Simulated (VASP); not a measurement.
# TaV (Pm-3m) in VASP: single point with PBE

Aim: the single point of TaV with PBE.

All numbers are computed with VASP 6.6.1; they aren't measurements. Logs are shortened: lines on timing, memory, paths and dates and some standing lists are left out, and cuts for length are marked.

**1. The cell of the first run**

The structure is cubic, space group Pm-3m (No. 221). Conventional cell: a = 3.170 Å, b = 3.170 Å, c = 3.170 Å, α = 90.00°, β = 90.00°, γ = 90.00°. Ta (site symmetry m-3m) has 8 V at 2.75 Å and 6 Ta at 3.17 Å within 3.6 Å. Within 3.6 Å of V (site symmetry m-3m) lie 8 Ta at 2.75 Å and 6 V at 3.17 Å.

**2. Single point, PBE, collinear spin, ferromagnetic start**

INCAR reads:

```
  PREC = Accurate
  ENCUT = 500
  EDIFF = 1E-6
  ISMEAR = -1
  SIGMA = 0.1
  LREAL = F
  LASPH = T
  NELM = 200
  ALGO = Normal
  ISIF = 2
  LWAVE = F
  LCHARG = T
  ISPIN = 2
  MAGMOM = 0 1.5
  LORBIT = 11
  LMAXMIX = 4
  GGA = PE
  LELF = T
  LVHAR = T
  NBANDS = 23
  GGA_COMPAT = F
```

KPOINTS reads:

```
regular mesh
0
Gamma
  14 14 14
```

POSCAR reads:

```
TaV
1.0
    3.1703298872      0.0000000000      0.0000000000
    0.0000000000      3.1703298872      0.0000000000
    0.0000000000      0.0000000000      3.1703298872
Ta V
1 1
Direct
    0.0000000000      0.0000000000      0.0000000000
    0.5000000000      0.5000000000      0.5000000000
```

Potentials or basis: VASP PAW PBE potentials, release 64 (Ta_pv, V_sv).

Launch:

```bash
cat potpaw_PBE.64/Ta_pv/POTCAR potpaw_PBE.64/V_sv/POTCAR > POTCAR
mpirun -np 1 vasp_std > vasp.out
```

OUTCAR:

```text
PREC = Accurate
   ENCUT = 500
   EDIFF = 1E-6
   ISMEAR = -1
   LREAL = F
   LASPH = T
   NELM = 200
   ISIF = 2
   ISPIN = 2
   LORBIT = 11
   GGA = PE

 ion  position               nearest neighbor table
   1  0.000  0.000  0.000-   2 2.75   2 2.75   2 2.75   2 2.75   2 2.75   2 2.75   2 2.75   2 2.75

   2  0.500  0.500  0.500-   1 2.75   1 2.75   1 2.75   1 2.75   1 2.75   1 2.75   1 2.75   1 2.75

  LATTYP: Found a simple cubic cell.
 ALAT       =     3.1703298872

  Lattice vectors:

 A1 = (   3.1703298872,   0.0000000000,   0.0000000000)
 A2 = (   0.0000000000,   3.1703298872,   0.0000000000)
 A3 = (   0.0000000000,   0.0000000000,   3.1703298872)

Analysis of symmetry for initial positions (statically):
=====================================================================
 Subroutine PRICEL returns:
 Original cell was already a primitive cell.

 Routine SETGRP: Setting up the symmetry group for a
 simple cubic supercell.

 Subroutine GETGRP returns: Found 48 space group operations
 (whereof 48 operations were pure point group operations)
 out of a pool of 48 trial point group operations.

The static configuration has the point symmetry O_h .

Analysis of symmetry for dynamics (positions and initial velocities):
=====================================================================
 Subroutine PRICEL returns:
 Original cell was already a primitive cell.

 Routine SETGRP: Setting up the symmetry group for a
 simple cubic supercell.

 Subroutine GETGRP returns: Found 48 space group operations
 (whereof 48 operations were pure point group operations)
 out of a pool of 48 trial point group operations.

The dynamic configuration has the point symmetry O_h .

Analysis of structural, dynamic, and magnetic symmetry:
=====================================================================
 Subroutine PRICEL returns:
 Original cell was already a primitive cell.

 Routine SETGRP: Setting up the symmetry group for a
 simple cubic supercell.

 Subroutine GETGRP returns: Found 48 space group operations
 (whereof 48 operations were pure point group operations)
 out of a pool of 48 trial point group operations.

The overall configuration has the point symmetry O_h .

 Subroutine INISYM returns: Found 48 space group operations
 (whereof 48 operations are pure point group operations),
 and found     1 'primitive' translations

----------------------------------------------------------------------------------------

                                     Primitive cell

  volume of cell :      31.8650

  direct lattice vectors                    reciprocal lattice vectors
     3.170329887  0.000000000  0.000000000     0.315424588  0.000000000  0.000000000
     0.000000000  3.170329887  0.000000000     0.000000000  0.315424588  0.000000000
     0.000000000  0.000000000  3.170329887     0.000000000  0.000000000  0.315424588

  length of vectors
     3.170329887  3.170329887  3.170329887     0.315424588  0.315424588  0.315424588

  position of ions in fractional coordinates (direct lattice)
     0.000000000  0.000000000  0.000000000
     0.500000000  0.500000000  0.500000000

  ion indices of the primitive-cell ions
   primitive index   ion index
                 1           1
                 2           2

----------------------------------------------------------------------------------------

 KPOINTS: regular mesh

Automatic generation of k-mesh.
 Grid dimensions read from file:
 generate k-points for:   14   14   14

 Generating k-lattice:

  Cartesian coordinates                     Fractional coordinates (reciprocal lattice)
     0.022530328  0.000000000  0.000000000     0.071428571  0.000000000  0.000000000
     0.000000000  0.022530328  0.000000000     0.000000000  0.071428571  0.000000000
     0.000000000  0.000000000  0.022530328     0.000000000  0.000000000  0.071428571

  Length of vectors
     0.022530328  0.022530328  0.022530328

  Shift w.r.t. Gamma in fractional coordinates (k-lattice)
     0.000000000  0.000000000  0.000000000

 Subroutine IBZKPT returns following result:
 ===========================================

 Found    120 irreducible k-points:

 Following reciprocal coordinates:
            Coordinates               Weight
  0.000000  0.000000  0.000000      1.000000
  0.071429  0.000000  0.000000      6.000000
  0.142857  0.000000  0.000000      6.000000
  0.214286  0.000000  0.000000      6.000000
  0.285714  0.000000  0.000000      6.000000
  0.357143  0.000000  0.000000      6.000000
[... 16 lines left out ...]
  0.285714  0.214286  0.000000     24.000000
  0.357143  0.214286  0.000000     24.000000
 [... further k-points ...]
   k-points           NKPTS =    120   k-points in BZ     NKDIM =    120   number of bands    NBANDS=     23
   number of dos      NEDOS =    301   number of ions     NIONS =      2
   total plane-waves  NPLWV =  13824
   dimension x,y,z NGX =    24 NGY =   24 NGZ =   24
   dimension x,y,z NGXF=    48 NGYF=   48 NGZF=   48
   ions per type =               1   1
   NGX,Y,Z   is equivalent  to a cutoff of  12.59, 12.59, 12.59 a.u.
   NGXF,Y,Z  is equivalent  to a cutoff of  25.17, 25.17, 25.17 a.u.
 SYSTEM =  unknown system
   PREC   = accura    normal or accurate (medium, high low for compatibility)
   ISTART =      0    job   : 0-new  1-cont  2-samecut
   ICHARG =      2    charge: 1-file 2-atom 10-const
   ISPIN  =      2    spin polarized calculation?
   LNONCOLLINEAR =      F non collinear calculations
   LSORBIT =      F    spin-orbit coupling
   LASPH  =      T    aspherical Exc in radial PAW
   ENCUT  =  500.0 eV  36.75 Ry    6.06 a.u.   5.78  5.78  5.78*2*pi/ulx,y,z
   NELM   =    200;   NELMIN=  2; NELMDL= -5     # of ELM steps
   EDIFF  = 0.1E-05   stopping-criterion for ELM
   LREAL  =      F    real-space projection
   EDIFFG = 0.1E-04   stopping-criterion for IOM
   NSW    =      0    number of steps for IOM
   IBRION =     -1    ionic relax: 0-MD 1-quasi-New 2-CG
   NFREE  =      0    steps in history (QN), initial steepest desc. (CG)
   ISIF   =      2    stress and relaxation
   ISYM   =      2    0-nonsym 1-usesym 2-fastsym
   POTIM  = 0.5000    time-step for ionic-motion
   TEBEG  =    0.0;   TEEND  =   0.0 temperature during run
   PSTRESS=    0.0 pullay stress
   NELECT =      24.0000    total number of electrons
   NUPDOWN=      -1.0000    fix difference up-down
   EMIN   =  10.00;   EMAX   =-10.00  energy-range for DOS
   EFERMI =   0.00;   METHOD = LEGACY
   ISMEAR =    -1;   SIGMA  =   0.10  broadening in eV -4-tet -1-fermi 0-gaus
   EFERMI_NEDOS =   21; number of points for ismear=-14 and -15
   IALGO  =     38    algorithm
   IMIX   =      4    mixing-type and parameters
     AMIX     =   0.40;   BMIX     =  1.00
     AMIX_MAG =   1.60;   BMIX_MAG =  1.00
  volume/ion in A,a.u.               =      15.93       107.52
  Fermi-wavevector in a.u.,A,eV,Ry     =   1.489501  2.814749 30.186064  2.218613
  Thomas-Fermi vector in A             =   2.602401
   LORBIT       =     11    0 simple, 1 ext, 2 COOP (PROOUT), +10 PAW based schemes
   GGA     = PE    functional components
   LHFCALC =     F    Hartree Fock is set to
   AEXX    =    0.0000 exact exchange contribution
   IVDW    =     0    specifies the selected vdW correction
   LEPSILON=     F    determine dielectric tensor
   LRPA    =     F    only Hartree local field effects (RPA)
 spin polarized calculation
  energy-cutoff  :      500.00
  volume of cell :       31.86
 maximum number of plane-waves:       840
 NGX is ok and might be reduce to    24

 number of electron      24.0000007 magnetization       0.0009855

 Free energy of the ion-electron system (eV)
  ---------------------------------------------------
  ext. energy  EPLUGINS =         0.00000000
  ---------------------------------------------------
  free energy    TOTEN  =       -20.81636570 eV

  energy without entropy =      -20.70851899  energy(sigma->0) =      -20.76244235

 E-fermi :   7.2278     XC(G=0): -12.6750

 val. band max:        7.2237252424   @ k =   0.4286   0.3571   0.1429
 cond. band min:       7.2429674242   @ k =   0.2857   0.2857   0.0714
 fundamental gap:      0.0192421818
 Fermi energy:         7.2278395596

 spin component 1

 k-point     1 :       0.0000    0.0000    0.0000
  band No.  band energies     occupation
      1     -56.3395      1.00000
      2     -30.1825      1.00000
      3     -30.1825      1.00000
      4     -30.1825      1.00000
      5     -26.2573      1.00000
      6     -26.2573      1.00000
[... 15 lines left out ...]
     22      21.8085      0.00000
     23      24.4819      0.00000

 k-point     2 :       0.0714    0.0000    0.0000
  band No.  band energies     occupation
      1     -56.3391      1.00000
      2     -30.1863      1.00000
      3     -30.1810      1.00000
      4     -30.1810      1.00000
      5     -26.2751      1.00000
      6     -26.2577      1.00000
[... 15 lines left out ...]
     22      21.8095      0.00000
     23      23.9522      0.00000

 k-point     3 :       0.1429    0.0000    0.0000
  band No.  band energies     occupation
      1     -56.3382      1.00000
      2     -30.1968      1.00000
      3     -30.1769      1.00000
      4     -30.1769      1.00000
      5     -26.3247      1.00000
      6     -26.2588      1.00000
[... 15 lines left out ...]
     22      21.8108      0.00000
     23      23.2148      0.00000
[... 495 lines left out ...]
 k-point    23 :       0.2857    0.2143    0.0000
  band No.  band energies     occupation
      1     -56.3324      1.00000
      2     -30.2406      1.00000
      3     -30.2021      1.00000
      4     -30.1571      1.00000
      5     -26.4572      1.00000
      6     -26.3651      1.00000
[... 15 lines left out ...]
     22      21.8075      0.00000
     23      21.9584      0.00000

 k-point    24 :       0.3571    0.2143    0.0000
  band No.  band energies     occupation
      1     -56.3309      1.00000
      2     -30.2562      1.00000
      3     -30.2061      1.00000
      4     -30.1526      1.00000
      5     -26.5124      1.00000
      6     -26.3629      1.00000
[... 15 lines left out ...]
     22      21.8197      0.00000
     23      22.5815      0.00000

 [... further k-points ...]

 spin component 2

 k-point     1 :       0.0000    0.0000    0.0000
  band No.  band energies     occupation
      1     -56.3387      1.00000
      2     -30.1818      1.00000
      3     -30.1818      1.00000
      4     -30.1818      1.00000
      5     -26.2574      1.00000
      6     -26.2574      1.00000
[... 15 lines left out ...]
     22      21.8085      0.00000
     23      24.4821      0.00000

 k-point     2 :       0.0714    0.0000    0.0000
  band No.  band energies     occupation
      1     -56.3383      1.00000
      2     -30.1855      1.00000
      3     -30.1803      1.00000
      4     -30.1803      1.00000
      5     -26.2751      1.00000
      6     -26.2577      1.00000
[... 15 lines left out ...]
     22      21.8095      0.00000
     23      23.9525      0.00000

 k-point     3 :       0.1429    0.0000    0.0000
  band No.  band energies     occupation
      1     -56.3374      1.00000
      2     -30.1960      1.00000
      3     -30.1761      1.00000
      4     -30.1761      1.00000
      5     -26.3247      1.00000
      6     -26.2588      1.00000
[... 15 lines left out ...]
     22      21.8108      0.00000
     23      23.2150      0.00000
[... 495 lines left out ...]
 k-point    23 :       0.2857    0.2143    0.0000
  band No.  band energies     occupation
      1     -56.3316      1.00000
      2     -30.2398      1.00000
      3     -30.2013      1.00000
      4     -30.1563      1.00000
      5     -26.4572      1.00000
      6     -26.3651      1.00000
[... 15 lines left out ...]
     22      21.8075      0.00000
     23      21.9586      0.00000

 k-point    24 :       0.3571    0.2143    0.0000
  band No.  band energies     occupation
      1     -56.3301      1.00000
      2     -30.2554      1.00000
      3     -30.2054      1.00000
      4     -30.1518      1.00000
      5     -26.5125      1.00000
      6     -26.3629      1.00000
[... 15 lines left out ...]
     22      21.8197      0.00000
     23      22.5818      0.00000

 [... further k-points ...]

------------------------ aborting loop because EDIFF is reached ----------------------------------------

  FORCE on cell =-STRESS in cart. coord.  units (eV):
  Direction    XX          YY          ZZ          XY          YZ          ZX
  --------------------------------------------------------------------------------------
  -------------------------------------------------------------------------------------
  Total        0.0183290      0.0183290      0.0183290      0.0000000      0.0000000      0.0000000
  in kB        0.9215872      0.9215872      0.9215872      0.0000000      0.0000000      0.0000000
  external PRESSURE =       0.9215872 kB  Pullay stress =       0.0000000 kB

 VOLUME and BASIS-vectors are now :
 -----------------------------------------------------------------------------
  energy-cutoff  :      500.00
  volume of cell :       31.86
      direct lattice vectors                 reciprocal lattice vectors
     3.170329887  0.000000000  0.000000000     0.315424588  0.000000000  0.000000000
     0.000000000  3.170329887  0.000000000     0.000000000  0.315424588  0.000000000
     0.000000000  0.000000000  3.170329887     0.000000000  0.000000000  0.315424588

 POSITION                                       TOTAL-FORCE (eV/Angst)
 -----------------------------------------------------------------------------------
      0.00000      0.00000      0.00000         0.000000      0.000000      0.000000
      1.58516      1.58516      1.58516         0.000000      0.000000      0.000000
 -----------------------------------------------------------------------------------
    total drift:                                0.000000      0.000000     -0.000000

  FREE ENERGIE OF THE ION-ELECTRON SYSTEM (eV)
  ---------------------------------------------------
  free  energy   TOTEN  =       -20.8163657004 eV

  energy  without entropy=      -20.7085189911  energy(sigma->0) =      -20.76244235

 total charge

# of ion       s       p       d       tot
------------------------------------------
    1        0.388   6.171   2.361   8.920
    2        2.317   6.209   3.097  11.623
--------------------------------------------------
tot          2.705  12.380   5.458  20.542

 magnetization (x)

# of ion       s       p       d       tot
------------------------------------------
    1       -0.000   0.000  -0.000   0.000
    2        0.000   0.000   0.001   0.001
--------------------------------------------------
tot          0.000   0.000   0.001   0.001
```

It took 86 s on 1 thread of Intel Xeon Platinum 8259CL at 2.50GHz (Skylake/Cascade Lake), shared host; peak memory 0.25 GiB.

Results:

| Property | Result |
| --- | --- |
| Free energy | -20.8164 eV |
| Pressure | 0.1 GPa |
| Band gap on the k mesh | zero (filled and empty bands overlap) |
| Net moment | 0.00 μB per cell |
| Valence electrons inside the program's atomic spheres | Ta 8.92; V 11.62 |

Levels at points of the mesh, in eV from the Fermi level:
Spin up:
| k point | band 9 | band 10 | band 11 | band 12 | band 13 | band 14 | band 15 | band 16 |
| --- | --- | --- | --- | --- | --- | --- | --- | --- |
| (0.00, 0.00, 0.00) | -3.40 | -3.40 | 0.48 | 0.48 | 0.48 | 2.89 | 2.89 | 5.37 |
| (0.50, 0.00, 0.00) | -2.60 | -0.95 | -0.57 | 0.73 | 0.73 | 1.33 | 1.33 | 1.57 |
| (0.50, 0.50, 0.00) | -3.74 | -1.27 | -1.27 | 1.52 | 1.52 | 2.38 | 2.43 | 3.29 |
| (0.50, 0.50, 0.50) | -1.83 | -1.83 | -0.69 | -0.69 | -0.69 | 2.43 | 2.43 | 5.73 |
Spin down:
```tsv
k point	band 10	band 11	band 12	band 13	band 14	band 15
(0.00, 0.00, 0.00)	-3.40	0.48	0.48	0.48	2.89	2.89
(0.50, 0.00, 0.00)	-0.95	-0.57	0.73	0.73	1.33	1.33
(0.50, 0.50, 0.00)	-1.27	-1.27	1.52	1.52	2.38	2.43
(0.50, 0.50, 0.50)	-1.83	-0.69	-0.69	-0.69	2.43	2.43
```

Caveat: the moments typed at the start vanished in this run; spin-orbit coupling is left out, which moves the levels of the heavy elements.
